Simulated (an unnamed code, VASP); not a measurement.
**ZnIn2: VASP beside the unnamed code**

INCAR

```
SYSTEM = ZnIn2
ALGO = Normal
EDIFF = 1E-6
EDIFFG = -0.04
ENCUT = 600
GGA = PE
IBRION = 2
ISIF = 3
ISMEAR = 0
LASPH = .TRUE.
LCHARG = .FALSE.
LREAL = .FALSE.
LWAVE = .FALSE.
NELM = 80
NSW = 90
PREC = Accurate
SIGMA = 0.1
```

File KPOINTS:

```
k-points
0
G
  4 4 4
  0 0 0
```

Contents of POSCAR:

```
ZnIn2
1.0
    0.0000000000      3.9802854942      3.9802854942
    3.9802854942      0.0000000000      3.9802854942
    3.9802854942      3.9802854942      0.0000000000
Zn In
2 4
Direct
    0.0000000000      0.0000000000      0.0000000000
    0.2500000000      0.2500000000      0.2500000000
    0.6250000000      0.6250000000      0.6250000000
    0.1250000000      0.6250000000      0.6250000000
    0.6250000000      0.6250000000      0.1250000000
    0.6250000000      0.1250000000      0.6250000000
```

Input for the unnamed code:

```yaml
crystal:
  lattice:
    - [0.0, 3.9802854942, 3.9802854942]
    - [3.9802854942, 0.0, 3.9802854942]
    - [3.9802854942, 3.9802854942, 0.0]
  atoms:
    - { symbol: Zn, position: [0.0, 0.0, 0.0] }
    - { symbol: Zn, position: [0.25, 0.25, 0.25] }
    - { symbol: In, position: [0.625, 0.625, 0.625] }
    - { symbol: In, position: [0.125, 0.625, 0.625] }
    - { symbol: In, position: [0.625, 0.625, 0.125] }
    - { symbol: In, position: [0.625, 0.125, 0.625] }
basis:
  ecutwfc: 420
kpoints:
  mp_grid: { grid: [4, 4, 4] }
hamiltonian:
  xc: pbe
scf:
  occupations: { method: gaussian, width: 0.1 }
  lower_state_search: "off"
output:
  forces: true
  stress: true
  eigenvalues: true
relax:
  adjacent_minimum: "off"
  f_tol: 0.04
  max_steps: 70
  cell: { stress_tol: 0.4 }
```

Alike in both runs: task relaxation of cell and atoms; functional PBE; k mesh 4 × 4 × 4; occupations gaussian, width 0.1 eV; no spin polarisation.

|  | VASP | unnamed code |
| --- | --- | --- |
| version | VASP 6.6.1 | unnamed code |
| potentials or method | VASP PAW PBE potentials, release 64 (Zn, In_d), cutoff 600 eV | scalar-relativistic, plane waves, PAW |
| valence electrons in the cell | 76 | 76 |

```csv
,VASP,unnamed code,unnamed code less VASP
"gap on the k mesh at the Fermi level, each at its own relaxed structure (eV)",none,none,-
relaxed volume (Å³/atom),27.02,26.84,-0.185
relaxed length of the cell vector where the two differ most in proportion (Å),6.121,6.107,-0.0140
```

A gap of «none» marks a metal or a gap that the smearing closes.

Noted on VASP's run: the volume moved by over 15 %.

Time and hardware:

- unnamed code: 14 s of wall time on 1 thread of an Intel Xeon 6975P-C (Granite Rapids), started by `dft run input.yaml --threads 1 --pin off --max-ram 2560MiB --backend cpu --events-out ev --progress --plain --runs-dir out`.

Each time is that of a single run on a shared host, so it is rough. The unnamed code's time covers its whole relaxation, of 5 steps. The unnamed code was a development build.
